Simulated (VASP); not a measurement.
## BN (an interface model): single point with PBE

BN (an interface model):

```
B N
1.0
     2.56259    0.00000    0.00000
    -1.28130    2.21927    0.00000
     0.00000    0.00000   12.58991
B N
6 6
Cartesian
  0.0000 0.0000 -0.0036
  0.0000 1.4795 2.1037
  1.2813 0.7398 4.1952
  0.0000 0.0000 6.2914
  1.2813 0.7398 8.3987
  0.0000 1.4795 10.4901
  0.0000 0.0000 1.5786
  0.0000 1.4795 3.6726
  1.2813 0.7398 5.7646
  0.0000 0.0000 7.8736
  1.2813 0.7398 9.9676
  0.0000 1.4795 12.0596
```

```yaml
Program: VASP 6.6.1
Task: single point
Functional: PBE
Potentials_or_basis: VASP PAW PBE potentials, release 64 (B, N)
Cutoff: 520 eV
k_mesh: 12 × 12 × 4
Occupations: gaussian, width 0.03 eV
Spin: no spin polarisation
Dipole_correction: no
Further_INCAR_settings: ALGO = Normal; EDIFF = 1e-06; NBANDS = 36
```

```
Pressure               : -0.4 GPa
Band gap on the k mesh : 5.18 eV (least direct gap 7.15 eV)
```

Forces on the atoms (eV/Å):
```
B    0.000  0.000  0.003
B    0.000  0.000  0.000
B    0.000  0.000  0.000
B    0.000  0.000  0.003
B    0.000  0.000  0.000
B    0.000  0.000  0.000
N    0.000  0.000 -0.002
N    0.000  0.000  0.000
N    0.000  0.000 -0.001
N    0.000  0.000 -0.002
N    0.000  0.000  0.000
N    0.000  0.000 -0.001
```

Stress tensor (GPa, compression positive):
```
-0.77  0.00  0.00
 0.00 -0.77  0.00
 0.00  0.00  0.45
```

Levels at points of the mesh, in eV from the valence-band top:
```
           k point  band 20  band 21  band 22  band 23  band 24  band 25  band 26  band 27  band 28  band 29
(0.00, 0.00, 0.00)    -0.58    -0.58    -0.08     0.00     0.00     8.60     8.60     8.76     9.08     9.26
(0.50, 0.00, 0.00)    -3.19    -2.92    -2.88    -2.53    -1.97     5.18     5.53     6.93     7.55     8.81
(0.00, 0.00, 0.50)    -0.98    -0.18    -0.18    -0.18    -0.18     8.84     8.84     8.84     8.84     8.96
(0.50, 0.00, 0.50)    -3.66    -2.68    -2.68    -2.24    -2.24     5.32     5.32     7.18     7.18     9.16
```

Wall time 3.3 min on 1 thread of Intel Xeon 8259CL (shared host), peak memory 0.24 GiB.
